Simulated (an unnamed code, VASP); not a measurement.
**MgBe2SO2 in VASP and in the unnamed code**

```
Mg Be S O
1.0
     2.98750    0.00000    0.00000
    -1.49375    2.58725    0.00000
     0.00000    0.00000    8.04222
Mg Be S O
1 2 1 2
Direct
  0.00000 0.00000 0.44997
  0.00000 0.00000 0.69194
  0.33333 0.66667 0.31070
  0.66667 0.33333 0.99740
  0.00000 0.00000 0.11834
  0.33333 0.66667 0.87165
```

Change from the starting cell: species swapped into the Nb2CuCS2 type (P3m1, No. 156).

Alike in both runs: task single point; functional PBE; k mesh 6 × 6 × 2; occupations gaussian, width 0.1 eV; no spin polarisation.

```csv
,VASP,unnamed code
version,VASP 6.6.1,unnamed code
potentials or method,"VASP PAW PBE potentials, release 64 (Mg, Be, S, O)","scalar-relativistic, plane waves, PAW"
plane-wave cutoff (eV),520,420
valence electrons in the cell,24,32
```

```csv
,VASP,unnamed code,unnamed code less VASP
gap on the k mesh at the Fermi level (eV),none,none,-
rms of the force components (eV/Å),1.888,1.864,-0.0249
```

Atom by atom the forces differ by 0.025 eV/Å (rms over components). A gap of «none» marks a metal or a gap that the smearing closes. With one functional, cell and mesh, what is left measures potentials, basis and numerics. VASP's potentials hold 24 valence electrons a cell and the unnamed code's 32, so a difference there can come from the potentials and not from the codes.

The k mesh is coarse, so the values compare programs but aren't converged.

Time and hardware:

|  | VASP | unnamed code |
| --- | --- | --- |
| wall time | not given | 1.3 s |
| run on | 1 core | 1 thread |
| processor | Intel Xeon Platinum 8559C (Emerald Rapids) | Intel Xeon 6975P-C (Granite Rapids) |
| launch command | `mpirun -np 1 vasp_std > vasp.out` | `dft run input.yaml --threads 1 --pin off --max-ram 2560MiB --backend cpu --events-out ev --progress --plain --runs-dir out` |

Each time is that of a single run on a host shared with other jobs, which can slow it. A time includes anything else that the run computed. The unnamed code was a development build. These times show the scale of the cost.
